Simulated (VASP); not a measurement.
A run of VASP 6.6.1:

Contents of INCAR:

```
SYSTEM = CaF2
PREC     = Accurate       ! precision mode
ENCUT    = 520            ! plane-wave cutoff, eV
EDIFF    = 1E-6           ! SCF threshold, eV
ISMEAR   = 0              ! smearing method
SIGMA    = 0.05           ! smearing width, eV
LREAL    = .FALSE.        ! projectors in reciprocal space
LASPH    = .TRUE.         ! aspherical terms in the spheres
NELM     = 60             ! most SCF steps
ALGO     = Normal         ! electronic algorithm
ISIF     = 2              ! what is computed and relaxed
LWAVE    = .FALSE.        ! write WAVECAR
LCHARG   = .FALSE.        ! write CHGCAR
GGA      = PE             ! functional
NBANDS   = 19             ! bands
```

The input KPOINTS:

```
Automatic mesh
0
G
  8 8 8
  0 0 0
```

Contents of POSCAR:

```
CaF2
1.0
    0.0000000000      2.5127500000      2.7312500000
    2.5127500000      0.0000000000      2.7312500000
    2.5127500000      2.5127500000      0.0000000000
Ca F
1 2
Direct
    0.0000000000      0.0000000000      0.0000000000
    0.2500000000      0.2500000000      0.2500000000
    0.7500000000      0.7500000000      0.7500000000
```

Potentials or basis: VASP PAW PBE potentials, release 64 (Ca_sv, F).

Run with:

```console
$ cat potpaw_PBE.64/Ca_sv/POTCAR potpaw_PBE.64/F/POTCAR > POTCAR
$ mpirun -np 1 vasp_std > vasp.out
```

Hardware: 1 thread of Intel(R) Xeon(R) Platinum 8375C CPU @ 2.90GHz (Ice Lake) (shared host).

Task: How long does it take, and how much memory?

Result: Run time: 40 s on 1 thread of Intel(R) Xeon(R) Platinum 8375C CPU @ 2.90GHz (Ice Lake), on a shared host, peak memory 0.17 GiB. Counts: scf iterations 13, k points 59.
